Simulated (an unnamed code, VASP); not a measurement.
AlN: VASP beside the unnamed code

File POSCAR:

```
AlN
1.0
    3.1688276354      0.0000000000      0.0000000000
   -1.5844138177      2.7442852324      0.0000000000
    0.0000000000      0.0000000000      5.0781633830
Al N
2 2
Direct
    0.3333333333      0.6666666667     -0.0031000782
    0.6666666667      0.3333333333      0.4968999218
    0.3333333333      0.6666666667      0.3781000782
    0.6666666667      0.3333333333      0.8781000782
```

Contents of INCAR.step1:

```
ALGO = Normal
EDIFF = 1E-5
ENCUT = 520
GGA = PE
ISIF = 2
ISMEAR = 0
LASPH = T
LREAL = F
LWAVE = T
NBANDS = 16
NELM = 100
PREC = Accurate
SIGMA = 0.01
```

INCAR.step2

```
ALGO = Normal
EDIFF = 1E-7
ENCUT = 520
GGA = PE
HFSCREEN = 0.2079
ISIF = 2
ISMEAR = 0
ISTART = 1
LASPH = T
LCHARG = T
LELF = T
LHFCALC = T
LREAL = F
LVHAR = T
LWAVE = F
NBANDS = 16
NELM = 100
PREC = Accurate
PRECFOCK = Normal
SIGMA = 0.01
```

File KPOINTS:

```
k-points
0
Gamma
  6 6 4
```

Input for the unnamed code:

```yaml
crystal:
  lattice:
    - [3.1688276354, 0.0, 0.0]
    - [-1.5844138177, 2.7442852324, 0.0]
    - [0.0, 0.0, 5.078163383]
  atoms:
    - { symbol: Al, position: [0.3333333333, 0.6666666667, -0.0031000782] }
    - { symbol: Al, position: [0.6666666667, 0.3333333333, 0.4968999218] }
    - { symbol: "N", position: [0.3333333333, 0.6666666667, 0.3781000782] }
    - { symbol: "N", position: [0.6666666667, 0.3333333333, 0.8781000782] }
kpoints:
  mp_grid: { grid: [6, 6, 4] }
  band_path:
    path:
      - [0.0, 0.0, 0.0]
      - [0.5, 0.0, 0.0]
      - [0.3333333333, 0.3333333333, 0.0]
      - [0.0, 0.0, 0.5]
      - [0.5, 0.0, 0.5]
      - [0.3333333333, 0.3333333333, 0.5]
    npoints: 1
hamiltonian:
  xc: hse06
scf:
  occupations: { method: fixed }
  n_extra_bands: 5
output:
  forces: true
  stress: true
  eigenvalues: true
```

Change from the starting cell: hydrostatic strain +2.0%.

Alike in both runs: task single point; functional HSE06; k mesh 6 × 6 × 4; no spin polarisation.

```csv
,VASP,unnamed code
version,VASP 6.6.1,unnamed code
potentials or method,"VASP PAW PBE potentials, release 64 (Al, N)","plane waves, PAW"
plane-wave cutoff (eV),520,420
occupations,"gaussian, width 0.01 eV",fixed
valence electrons in the cell,16,16
```

|  | VASP | unnamed code | unnamed code less VASP |
| --- | --- | --- | --- |
| gap on the k mesh at the Fermi level (eV) | 5.03 | 5.04 | +0.010 |
| pressure (GPa) | -12.0 | -11.8 | +0.19 |
| traceless stress, the component that is largest in VASP (GPa) | 0.52 | 0.43 | -0.088 |
| rms of the force components (eV/Å) | 0.004 | 0.005 | +0.0015 |

Atom by atom the forces differ by 0.001 eV/Å (rms over components). The unnamed code's warnings: stress exchange threshold loose, stress scf threshold loose.

Cost of the runs:

- unnamed code: 58 s of wall time on 1 NVIDIA H100 GPU, with 2 threads of an AMD EPYC 7R13 (Zen 3).

Each time is that of a single run on a host shared with other jobs, which can slow it. A time includes anything else that the run computed. The unnamed code was a development build. These times show the scale of the cost.
